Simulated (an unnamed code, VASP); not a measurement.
**Two plane-wave programs on Hg**

```
CELL_PARAMETERS angstrom
2.88334 0.00000 0.00000
0.00000 2.88334 0.00000
0.00000 0.00000 2.88334
ATOMIC_POSITIONS crystal
Hg 0.00000 0.00000 0.00000
```

Alike in both runs: task single point; functional r2SCAN; k mesh 12 × 12 × 12; occupations fermi-dirac, width 0.1 eV; no spin polarisation.

```csv
,VASP,unnamed code
version,VASP 6.6.1,unnamed code
potentials or method,"VASP PAW PBE potentials, release 64 (Hg)","plane waves (500 eV) with PAW, scalar-relativistic"
plane-wave cutoff (eV),520,500
valence electrons in the cell,12,20
```

```tsv
	VASP	unnamed code	unnamed code less VASP
pressure (GPa)	6.9	6.1	-0.76
```

VASP's potentials were made for PBE, not for r2SCAN. With one functional, cell and mesh, what is left measures potentials, basis and numerics. VASP's potentials hold 12 valence electrons a cell and the unnamed code's 20, so a difference there can come from the potentials and not from the codes.

Spin-orbit coupling is off throughout.

How long it took:

|  | VASP | unnamed code |
| --- | --- | --- |
| wall time | not given | 5.8 s |
| run on | 1 core | 1 thread |
| processor | Intel Xeon 6975P-C (Granite Rapids) | Intel Xeon Platinum 8259CL (Skylake/Cascade Lake) |
| launch command | `mpirun -np 1 vasp_std > vasp.out` | `dft run input.yaml --threads 1 --pin off --max-ram 3584MiB --backend cpu --events-out ev --progress --plain --runs-dir out` |

Each time is that of a single run on a shared host, so it is rough. A run may also have computed things that aren't shown. The unnamed code was a development build. These times show the scale of the cost.
